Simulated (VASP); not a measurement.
# InAs in VASP: relaxation of the atoms with PBE+D3(BJ)

Aim: the relaxation of the atoms of InAs with PBE+D3(BJ).

Everything below comes from runs of VASP 6.6.1. Logs are shortened: lines on timing, memory, paths and dates and some standing lists are left out, and cuts for length are marked.

### 1 The cell of the first run

The cell holds a slab with vacuum, 4 atoms: a = 4.335 Å, b = 4.335 Å, c = 18.839 Å, α = 90.00°, β = 90.00°, γ = 120.00°.

### 2 Relaxation of the atoms, PBE+D3(BJ) (layers slid over each other)

File INCAR:

```
SYSTEM = InAs
  ALGO = Normal
  DIPOL = 0.5 0.5 0.351
  EDIFF = 1E-7
  EDIFFG = -0.003
  ENCUT = 450
  GGA = PE
  GGA_COMPAT = .FALSE.
  IBRION = 2
  IDIPOL = 3
  ISIF = 2
  ISMEAR = 0
  IVDW = 12
  LASPH = .TRUE.
  LCHARG = .FALSE.
  LDIPOL = .TRUE.
  LREAL = .FALSE.
  LWAVE = .FALSE.
  NELM = 120
  NELMDL = -8
  NELMIN = 4
  NSW = 40
  PREC = Accurate
  SIGMA = 0.05
```

File KPOINTS:

```
k-points
0
G
  6 6 1
  0 0 0
```

File POSCAR:

```
InAs
1.0
    4.3353545871      0.0000000000      0.0000000000
   -2.1676772936      3.7545272069      0.0000000000
    0.0000000000      0.0000000000     18.8390631830
In As
2 2
Selective dynamics
Direct
    0.3333333333      0.6666666667      0.2801967314  F F T
    0.8888888889      0.7777777778      0.4649568313  F F T
    0.6666666667      0.3333333333      0.2388653807  F F F
    0.5555555556      1.1111111111      0.4216396863  F F T
```

Potentials or basis: VASP PAW PBE potentials, release 64 (In_d, As).

Started as:

```bash
> cat potpaw_PBE.64/In_d/POTCAR potpaw_PBE.64/As/POTCAR > POTCAR
> mpirun -np 1 vasp_std > vasp.out
```

OUTCAR:

```text
SYSTEM = InAs
   EDIFF = 1E-7
   EDIFFG = -0.003
   ENCUT = 450
   GGA = PE
   IBRION = 2
   ISIF = 2
   ISMEAR = 0
   IVDW = 12
   LASPH = .TRUE.
   LREAL = .FALSE.
   NELM = 120
   NELMDL = -8
   NELMIN = 4
   NSW = 40
   PREC = Accurate
 IVDW          = 12

 ion  position               nearest neighbor table
   1  0.333  0.667  0.280-   3 2.62   3 2.62   3 2.62   4 3.14
   2  0.889  0.778  0.465-   4 2.63   4 2.63   4 2.63
   3  0.667  0.333  0.239-   1 2.62   1 2.62   1 2.62
   4  0.556  0.111  0.422-   2 2.63   2 2.63   2 2.63   1 3.14

  LATTYP: Found a hexagonal cell.
 ALAT       =     4.3353545871
 C/A-ratio  =     4.3454492140

  Lattice vectors:

 A1 = (   4.3353545871,   0.0000000000,   0.0000000000)
 A2 = (  -2.1676772936,   3.7545272069,   0.0000000000)
 A3 = (   0.0000000000,   0.0000000000,  18.8390631830)

Analysis of symmetry for initial positions (statically):
=====================================================================
 Subroutine PRICEL returns:
 Original cell was already a primitive cell.

 Routine SETGRP: Setting up the symmetry group for a
 hexagonal supercell.

 Subroutine GETGRP returns: Found  2 space group operations
 (whereof  2 operations were pure point group operations)
 out of a pool of 24 trial point group operations.

The static configuration has the point symmetry C_1h.

Analysis of symmetry for dynamics (positions and initial velocities):
=====================================================================
 Subroutine PRICEL returns:
 Original cell was already a primitive cell.

 Routine SETGRP: Setting up the symmetry group for a
 hexagonal supercell.

 Subroutine GETGRP returns: Found  2 space group operations
 (whereof  2 operations were pure point group operations)
 out of a pool of 24 trial point group operations.

The dynamic configuration has the point symmetry C_1h.

Analysis of constrained symmetry for selective dynamics:
=====================================================================
 Subroutine PRICEL returns:
 Original cell was already a primitive cell.

 Routine SETGRP: Setting up the symmetry group for a
 hexagonal supercell.

 Subroutine GETGRP returns: Found  2 space group operations
 (whereof  2 operations were pure point group operations)
 out of a pool of 24 trial point group operations.

The constrained configuration has the point symmetry C_1h.

 Subroutine INISYM returns: Found  2 space group operations
 (whereof  2 operations are pure point group operations),
 and found     1 'primitive' translations

----------------------------------------------------------------------------------------

                                     Primitive cell

  volume of cell :     306.6473

  direct lattice vectors                    reciprocal lattice vectors
     4.335354587  0.000000000  0.000000000     0.230661640  0.133172560  0.000000000
    -2.167677294  3.754527207  0.000000000     0.000000000  0.266345120  0.000000000
     0.000000000  0.000000000 18.839063183     0.000000000  0.000000000  0.053081196

  length of vectors
     4.335354587  4.335354587 18.839063183     0.266345120  0.266345120  0.053081196

  position of ions in fractional coordinates (direct lattice)
     0.333333333  0.666666667  0.280196731
     0.888888889  0.777777778  0.464956831
     0.666666667  0.333333333  0.238865381
     0.555555556  0.111111111  0.421639686

  ion indices of the primitive-cell ions
   primitive index   ion index
                 1           1
                 2           2
                 3           3
                 4           4

----------------------------------------------------------------------------------------

 KPOINTS: k-points

Automatic generation of k-mesh.
 Grid dimensions read from file:
 generate k-points for:    6    6    1

 Generating k-lattice:

  Cartesian coordinates                     Fractional coordinates (reciprocal lattice)
     0.038443607  0.022195427  0.000000000     0.166666667  0.000000000  0.000000000
     0.000000000  0.044390853  0.000000000     0.000000000  0.166666667  0.000000000
     0.000000000  0.000000000  0.053081196     0.000000000  0.000000000  1.000000000

  Length of vectors
     0.044390853  0.044390853  0.053081196

  Shift w.r.t. Gamma in fractional coordinates (k-lattice)
     0.000000000  0.000000000  0.000000000

 Subroutine IBZKPT returns following result:
 ===========================================

 Found     13 irreducible k-points:

 Following reciprocal coordinates:
            Coordinates               Weight
  0.000000  0.000000  0.000000      1.000000
  0.166667  0.000000  0.000000      4.000000
  0.000000  0.166667  0.000000      2.000000
  0.333333  0.000000  0.000000      4.000000
  0.000000  0.333333  0.000000      2.000000
  0.500000  0.000000  0.000000      2.000000
  0.000000  0.500000  0.000000      1.000000
  0.166667  0.166667  0.000000      4.000000
 -0.333333  0.166667  0.000000      2.000000
  0.333333  0.166667  0.000000      4.000000
 -0.166667  0.500000  0.000000      4.000000
  0.500000  0.333333  0.000000      4.000000
  0.333333  0.333333  0.000000      2.000000
   k-points           NKPTS =     13   k-points in BZ     NKDIM =     13   number of bands    NBANDS=     22
   number of dos      NEDOS =    301   number of ions     NIONS =      4
   total plane-waves  NPLWV = 126000
   dimension x,y,z NGX =    30 NGY =   30 NGZ =  140
   dimension x,y,z NGXF=    60 NGYF=   60 NGZF=  280
   ions per type =               2   2
   NGX,Y,Z   is equivalent  to a cutoff of  11.50, 11.50, 12.35 a.u.
   NGXF,Y,Z  is equivalent  to a cutoff of  23.01, 23.01, 24.71 a.u.
 SYSTEM =  InAs
   PREC   = accura    normal or accurate (medium, high low for compatibility)
   ISTART =      0    job   : 0-new  1-cont  2-samecut
   ICHARG =      2    charge: 1-file 2-atom 10-const
   ISPIN  =      1    spin polarized calculation?
   LNONCOLLINEAR =      F non collinear calculations
   LSORBIT =      F    spin-orbit coupling
   LASPH  =      T    aspherical Exc in radial PAW
   ENCUT  =  450.0 eV  33.07 Ry    5.75 a.u.   7.50  7.50 32.59*2*pi/ulx,y,z
   NELM   =    120;   NELMIN=  4; NELMDL= -8     # of ELM steps
   EDIFF  = 0.1E-06   stopping-criterion for ELM
   LREAL  =      F    real-space projection
   EDIFFG = -.3E-02   stopping-criterion for IOM
   NSW    =     40    number of steps for IOM
   IBRION =      2    ionic relax: 0-MD 1-quasi-New 2-CG
   NFREE  =      1    steps in history (QN), initial steepest desc. (CG)
   ISIF   =      2    stress and relaxation
   ISYM   =      2    0-nonsym 1-usesym 2-fastsym
   POTIM  = 0.5000    time-step for ionic-motion
   TEBEG  =    0.0;   TEEND  =   0.0 temperature during run
   PSTRESS=    0.0 pullay stress
   NELECT =      36.0000    total number of electrons
   NUPDOWN=      -1.0000    fix difference up-down
   EMIN   =  10.00;   EMAX   =-10.00  energy-range for DOS
   EFERMI =   0.00;   METHOD = LEGACY
   ISMEAR =     0;   SIGMA  =   0.05  broadening in eV -4-tet -1-fermi 0-gaus
   EFERMI_NEDOS =   21; number of points for ismear=-14 and -15
   IALGO  =     38    algorithm
   IMIX   =      4    mixing-type and parameters
     AMIX     =   0.40;   BMIX     =  1.00
     AMIX_MAG =   1.60;   BMIX_MAG =  1.00
  volume/ion in A,a.u.               =      76.66       517.34
  Fermi-wavevector in a.u.,A,eV,Ry     =   0.801609  1.514821  8.742791  0.642577
  Thomas-Fermi vector in A             =   1.909129
   LORBIT       =      0    0 simple, 1 ext, 2 COOP (PROOUT), +10 PAW based schemes
   GGA     = PE    functional components
   LHFCALC =     F    Hartree Fock is set to
   AEXX    =    0.0000 exact exchange contribution
   IVDW    =    12    specifies the selected vdW correction
   LEPSILON=     F    determine dielectric tensor
   LRPA    =     F    only Hartree local field effects (RPA)
 conjugate gradient relaxation of ions
 non-spin polarized calculation
 Gauss-broadening in eV      SIGMA  =   0.05
  energy-cutoff  :      450.00
  volume of cell :      306.65
 maximum number of plane-waves:      6695
 NGX is ok and might be reduce to    30
   NGX = 15   NGY = 15   NGZ = 65

--------------------------------------- Ionic step        1  -------------------------------------------

 number of electron      36.0000006 magnetization

 Free energy of the ion-electron system (eV)
  ---------------------------------------------------
  ext. energy  EPLUGINS =         0.00000000
  ---------------------------------------------------
  free energy    TOTEN  =       -13.79283910 eV

  energy without entropy =      -13.79273349  energy(sigma->0) =      -13.79278629

------------------------ aborting loop because EDIFF is reached ----------------------------------------

 Edisp (eV)   -0.85389

 E8    (eV) :    -0.4129
[... 111 lines left out ...]
  FREE ENERGIE OF THE ION-ELECTRON SYSTEM (eV)
  ---------------------------------------------------
  free  energy   TOTEN  =       -14.6519815037 eV

  energy  without entropy=      -14.6518091600  energy(sigma->0) =      -14.65189533

[... ionic steps 4 to 24 ...]

--------------------------------------- Ionic step       25  -------------------------------------------

 number of electron      36.0000005 magnetization

------------------------ aborting loop because EDIFF is reached ----------------------------------------
[... 79 lines left out ...]
--------------------------------------- Ionic step       27  -------------------------------------------

 number of electron      36.0000005 magnetization

 dipolmoment           0.000000      0.000000     -0.052202 electrons x Angstroem

 Free energy of the ion-electron system (eV)
  ---------------------------------------------------
  ext. energy  EPLUGINS =         0.00000000
  ---------------------------------------------------
  free energy    TOTEN  =       -13.77950713 eV

  energy without entropy =      -13.77696975  energy(sigma->0) =      -13.77823844

 E-fermi :  -1.0620     XC(G=0):  -4.0064

 val. band max:       -1.1065748627   @ k =   0.5000   0.3333   0.0000
 cond. band min:      -1.0331068758   @ k =   0.5000   0.0000   0.0000
 fundamental gap:      0.0734679869
 Fermi energy:        -1.0619730979

 k-point     1 :       0.0000    0.0000    0.0000
  band No.  band energies     occupation
      1     -15.7302      2.00000
      2     -15.6858      2.00000
      3     -15.6656      2.00000
      4     -15.6280      2.00000
      5     -15.5957      2.00000
      6     -15.5023      2.00000
[... 314 lines left out ...]
     21       2.9018      0.00000
     22       3.5877      0.00000

------------------------ aborting loop because EDIFF is reached ----------------------------------------

 vacuum level on the upper side and lower side of the slab       (xc-potential included)        -0.293         0.273

 Edisp (eV)   -0.88440

 E8    (eV) :    -0.4283

  FORCE on cell =-STRESS in cart. coord.  units (eV):
  Direction    XX          YY          ZZ          XY          YZ          ZX
  --------------------------------------------------------------------------------------
  -------------------------------------------------------------------------------------
  Total      -0.69096     0.54091    -0.02397    -0.00000    -0.03142     0.00000
  in kB      -3.61016     2.82618    -0.12524    -0.00000    -0.16417     0.00000
  external pressure =       -0.30 kB  Pullay stress =        0.00 kB
[... 19 lines left out ...]
  FREE ENERGIE OF THE ION-ELECTRON SYSTEM (eV)
  ---------------------------------------------------
  free  energy   TOTEN  =       -14.6639050588 eV

  energy  without entropy=      -14.6613676807  energy(sigma->0) =      -14.66263637

 reached required accuracy - stopping structural energy minimisation

 vacuum level on the upper side and lower side of the slab         3.010         3.592
```

Wall time 57 min (1 thread of Intel Xeon 8259CL, shared host); peak memory 0.4 GiB.

Results:

- Free energy: -14.6639 eV
- Energy gained by relaxing: 4.3 meV/atom
- Ionic steps: 27
- Band gap on the k mesh: 0.07 eV (least direct gap 0.28 eV)
- Dispersion energy per atom: -0.221 eV

The path:
| step | energy change (eV) | largest force on free atoms (eV/Å) | pressure (GPa) |
| --- | --- | --- | --- |
| 1 | 0.0000 | 0.1613 | 0.03 |
| 2 | -0.0018 | 0.1310 | 0.00 |
| 3 | -0.0053 | 0.0558 | -0.08 |
| 4 | -0.0030 | 0.1548 | -0.25 |
| 5 | -0.0059 | 0.0666 | -0.13 |
| 6 | -0.0063 | 0.0503 | -0.14 |
| 7 | -0.0070 | 0.0257 | -0.17 |
| 8 | -0.0070 | 0.0286 | -0.18 |
| 9 | -0.0072 | 0.0283 | -0.18 |
| 10 | -0.0077 | 0.0275 | -0.18 |
| 11 | -0.0089 | 0.0278 | -0.19 |
| 12 | -0.0115 | 0.0314 | -0.19 |
| 13 | -0.0146 | 0.1135 | -0.12 |
| 14 | -0.0146 | 0.0847 | -0.14 |
| 15 | -0.0147 | 0.0974 | -0.13 |
| 16 | -0.0149 | 0.0946 | -0.13 |
| 17 | -0.0155 | 0.0880 | -0.11 |
| 18 | -0.0163 | 0.0798 | -0.06 |
| 19 | -0.0157 | 0.0878 | 0.05 |
| 20 | -0.0164 | 0.0787 | -0.03 |
| 21 | -0.0168 | 0.0498 | -0.04 |
| 22 | -0.0171 | 0.0163 | -0.05 |
| 23 | -0.0171 | 0.0179 | -0.05 |
| 24 | -0.0172 | 0.0114 | -0.04 |
| 25 | -0.0172 | 0.0056 | -0.04 |
| 26 | -0.0172 | 0.0060 | -0.03 |
| 27 | -0.0172 | 0.0020 | -0.03 |

Final structure:
```cif
data_structure
_symmetry_space_group_name_H-M 'P 1'
_symmetry_Int_Tables_number 1
_cell_length_a 4.3354
_cell_length_b 4.3354
_cell_length_c 18.8391
_cell_angle_alpha 90.000
_cell_angle_beta 90.000
_cell_angle_gamma 120.000
_cell_volume 306.65
loop_
_atom_site_label
_atom_site_type_symbol
_atom_site_fract_x
_atom_site_fract_y
_atom_site_fract_z
_atom_site_occupancy
In1 In 0.33333 0.66667 0.28323 1
In2 In 0.88889 0.77778 0.45984 1
As1 As 0.66667 0.33333 0.23887 1
As2 As 0.55556 0.11111 0.40171 1
```

Levels at points of the mesh, in eV from the valence-band top:
```
           k point  band 14  band 15  band 16  band 17  band 18  band 19  band 20  band 21  band 22
(0.00, 0.00, 0.00)    -2.32    -1.18    -0.74    -0.61    -0.56     0.49     1.13     1.85     3.75
(0.50, 0.00, 0.00)    -4.98    -2.92    -2.06    -1.64    -0.47     0.07     1.28     2.43     3.26
(0.00, 0.50, 0.00)    -5.16    -2.34    -2.28    -1.59    -1.20     0.99     1.34     1.99     3.14
```

Caveat: the cell differs from its parent crystal (layers slid over each other); spin-orbit coupling is left out, which moves the levels of the heavy elements.
